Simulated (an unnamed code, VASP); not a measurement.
# One calculation of Si, two programs

```xyz
4
Lattice="3.9279 0.0000 0.0000 -1.9640 3.4017 0.0000 0.0000 0.0000 6.2980" Properties=species:S:1:pos:R:3 pbc="T T T"
Si    0.0000    2.2678   -0.0082
Si    1.9640    1.1339    3.1408
Si    0.0000    2.2678    2.3699
Si    1.9640    1.1339    5.5189
```

Change from the starting cell: epitaxial_xy strain +2.5%.

Alike in both runs: task single point; functional HSE06; k mesh 6 × 6 × 4; no spin polarisation.

```csv
,VASP,unnamed code
version,VASP 6.6.1,unnamed code
potentials or method,"VASP PAW PBE potentials, release 64 (Si)","plane waves, PAW"
plane-wave cutoff (eV),520,420
occupations,"gaussian, width 0.01 eV",fixed
valence electrons in the cell,16,16
```

```tsv
	VASP	unnamed code	unnamed code less VASP
gap on the k mesh at the Fermi level (eV)	0.96	0.94	-0.012
pressure (GPa)	-4.2	-3.9	+0.30
traceless stress, the component that is largest in VASP (GPa)	3.39	3.38	-0.009
rms of the force components (eV/Å)	0.011	0.013	+0.0016
```

Atom by atom the forces differ by 0.002 eV/Å (rms over components). The unnamed code's warnings: stress exchange threshold loose, stress scf threshold loose.
